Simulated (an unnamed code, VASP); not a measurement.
# One calculation of Rb, two programs

File INCAR:

```
  PREC = Accurate
  ENCUT = 520
  EDIFF = 1E-7
  ISMEAR = 0
  SIGMA = 0.15
  LREAL = F
  LASPH = T
  NELM = 80
  ALGO = Fast
  ISIF = 2
  LWAVE = F
  LCHARG = F
  GGA = PS
  NBANDS = 10
```

KPOINTS

```
regular mesh
0
Gamma
  12 12 12
```

POSCAR

```
Rb
1.0
   -2.8060000000      2.8848486000      2.8848486000
    2.8060000000     -2.7271514000      2.7271514000
    2.8060000000      2.7271514000     -2.7271514000
Rb
1
Direct
    0.0000000000      0.0000000000      0.0000000000
```

Input for the unnamed code:

```yaml
crystal:
  lattice:
    - [-2.806, 2.8848486, 2.8848486]
    - [2.806, -2.7271514, 2.7271514]
    - [2.806, 2.7271514, -2.7271514]
  atoms:
    - { symbol: Rb, position: [0.0, 0.0, 0.0] }
basis:
  ecutwfc: 420
kpoints:
  mp_grid: { grid: [12, 12, 12] }
hamiltonian:
  xc: pbesol
scf:
  occupations: { method: gaussian, width: 0.15 }
output:
  forces: true
  stress: true
  eigenvalues: true
  write_density: true
  write_potential: true
  elf: true
  volumetric_format: npy
```

Change from the starting cell: strain +0.0562 x Voigt [0, 0, 0, 1, 0, 0], atoms carried along.

Alike in both runs: task single point; functional PBEsol; k mesh 12 × 12 × 12; occupations gaussian, width 0.15 eV; no spin polarisation.

```csv
,VASP,unnamed code
version,VASP 6.6.1,unnamed code
potentials or method,"VASP PAW PBE potentials, release 64 (Rb_sv)","scalar-relativistic, plane waves, PAW"
plane-wave cutoff (eV),520,420
valence electrons in the cell,9,9
```

```csv
,VASP,unnamed code,unnamed code less VASP
gap on the k mesh at the Fermi level (eV),none,none,-
pressure (GPa),-0.1,-0.1,0.00
"traceless stress, the component that is largest in VASP (GPa)",-0.11,-0.11,0.000
```

VASP's potentials were made for PBE, not for PBEsol. A gap of «none» marks a metal or a gap that the smearing closes.

Time and hardware:

|  | unnamed code | VASP |
| --- | --- | --- |
| wall time | 17 s | not given |
| run on | 1 thread | 1 core |
| processor | Arm Neoverse V1 | AMD EPYC 9R45 (Zen 5) |
| launch command | `dft run input.yaml --threads 1 --pin off --max-ram 2560MiB --backend cpu --events-out ev --progress --plain --runs-dir out` | `mpirun -np 1 vasp_std > vasp.out` |

Each run was timed once on a host shared with other jobs, which can slow it. A time includes anything else that the run computed. The unnamed code was a development build. These times show the scale of the cost.
